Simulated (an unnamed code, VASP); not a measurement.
One calculation of Be5Te2, two programs

```
Be Te
1.0
    -2.11814    3.63093    0.02210
    -4.17104    0.03767    0.03514
    -2.16239    1.23270    7.40634
Be Te
5 2
Direct
  0.54043 0.00491 0.48485
  0.92390 0.52788 0.48528
  0.98264 0.00297 0.52043
  0.56027 0.52423 0.36887
  0.53114 0.41236 0.63483
  0.28642 0.25867 0.19490
  0.67521 0.76897 0.81084
```

Change from the starting cell: cell x1, atoms moved at random (sigma 0.15 Å) and cell strained at random (1.5 %), then relaxed without symmetry.

Alike in both runs: task relaxation of cell and atoms; functional PBE; k mesh 6 × 6 × 6; occupations gaussian, width 0.2 eV; no spin polarisation.

|  | VASP | unnamed code |
| --- | --- | --- |
| version | VASP 6.6.1 | unnamed code |
| potentials or method | VASP PAW PBE potentials, release 64 (Be, Te) | scalar-relativistic, plane waves, PAW |
| plane-wave cutoff (eV) | 600 | 420 |
| valence electrons in the cell | 22 | 42 |

The unnamed code gave:

| Property | Result |
| --- | --- |
| gap on the k mesh at the Fermi level, each at its own relaxed structure (eV) | none |
| relaxed volume (Å³/atom) | 17.70 |
| relaxed length of the cell vector where the two differ most in proportion (Å) | 8.361 |

Task: What did VASP give for the same quantities?

Result: gap on the k mesh at the Fermi level, each at its own relaxed structure (eV): none; relaxed volume (Å³/atom): 17.85; relaxed length of the cell vector where the two differ most in proportion (Å): 8.420.

A gap of «none» marks a metal or a gap that the smearing closes. VASP's potentials hold 22 valence electrons a cell and the unnamed code's 42, so a difference there can come from the potentials and not from the codes.

Spin-orbit coupling is off throughout.

Run times:

- unnamed code: 5.4 min of wall time on 1 thread of an Intel Xeon 6975P-C (Granite Rapids), started by `dft run input.yaml --threads 1 --pin off --max-ram 2560MiB --backend cpu --events-out ev --progress --plain --runs-dir out`.

Each run was timed once on a shared host, so it is rough. The unnamed code's time covers its whole relaxation, of 17 steps. The unnamed code was a development build. These times show the scale of the cost.
